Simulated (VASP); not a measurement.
A run of VASP 6.6.1:

INCAR

```
  ALGO = Normal
  EDIFF = 1E-6
  ENCUT = 500
  GGA = PE
  GGA_COMPAT = F
  ISIF = 2
  ISMEAR = 0
  LASPH = T
  LCHARG = T
  LELF = T
  LREAL = F
  LVHAR = T
  LWAVE = F
  NBANDS = 14
  NELM = 120
  PREC = Accurate
  SIGMA = 0.1
```

Contents of KPOINTS:

```
k-points
0
Gamma
  18 18 18
```

File POSCAR:

```
Rh
1.0
    0.0000000000      1.9149195607      1.9149195607
    1.9149195607      0.0000000000      1.9149195607
    1.9149195607      1.9149195607      0.0000000000
Rh
1
Direct
    0.0000000000      0.0000000000      0.0000000000
```

Potentials or basis: VASP PAW PBE potentials, release 64 (Rh_pv).

Run with:

```console
$ cat potpaw_PBE.64/Rh_pv/POTCAR > POTCAR
$ mpirun -np 1 vasp_std > vasp.out
```

Hardware: 1 thread of Intel Xeon 8481C (shared host).

Problem. Estimate the wall time of this run.

Solution. Run time: 32 s on 1 thread of Intel Xeon 8481C, with other jobs on the host, peak memory 0.15 GiB. Counts: scf iterations 11, k points 195.
